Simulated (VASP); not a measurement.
Input of a VASP 6.6.1 run:

File INCAR:

```
SYSTEM = Cr
PREC = Accurate
ENCUT = 520
EDIFF = 1E-7
ISMEAR = 0
SIGMA = 0.15
LREAL = .FALSE.
LASPH = .TRUE.
NELM = 100
ALGO = Fast
ISIF = 2
LWAVE = .FALSE.
LCHARG = .FALSE.
GGA = PE
NBANDS = 12
```

KPOINTS

```
Automatic mesh
0
G
  24 24 24
  0 0 0
```

POSCAR

```
Cr
1.0
   -1.4419500000      1.4419500000      1.5573060000
    1.4419500000     -1.4419500000      1.5573060000
    1.4419500000      1.4419500000     -1.5573060000
Cr
1
Direct
    0.0000000000      0.0000000000      0.0000000000
```

Potentials or basis: VASP PAW PBE potentials, release 64 (Cr_pv).

Launch:

```bash
$ cat potpaw_PBE.64/Cr_pv/POTCAR > POTCAR
$ mpirun -np 1 vasp_std > vasp.out
```

(1) Estimate the band gap on the k mesh.

(2) Estimate the pressure.

Results:

(1) zero (band 6 reaches 11.42 eV, above the bottom of band 7 at 8.91 eV).

(2) -22.6 GPa.

Caveat: the cell differs from its parent crystal (strain +0.000 along x and y, +0.080 along z); the run has no spin polarisation.

Timing: the PBE single point behind this took 73 s on one MPI rank of Intel Xeon Platinum 8559C (Emerald Rapids). The host was shared, so the time is rough.
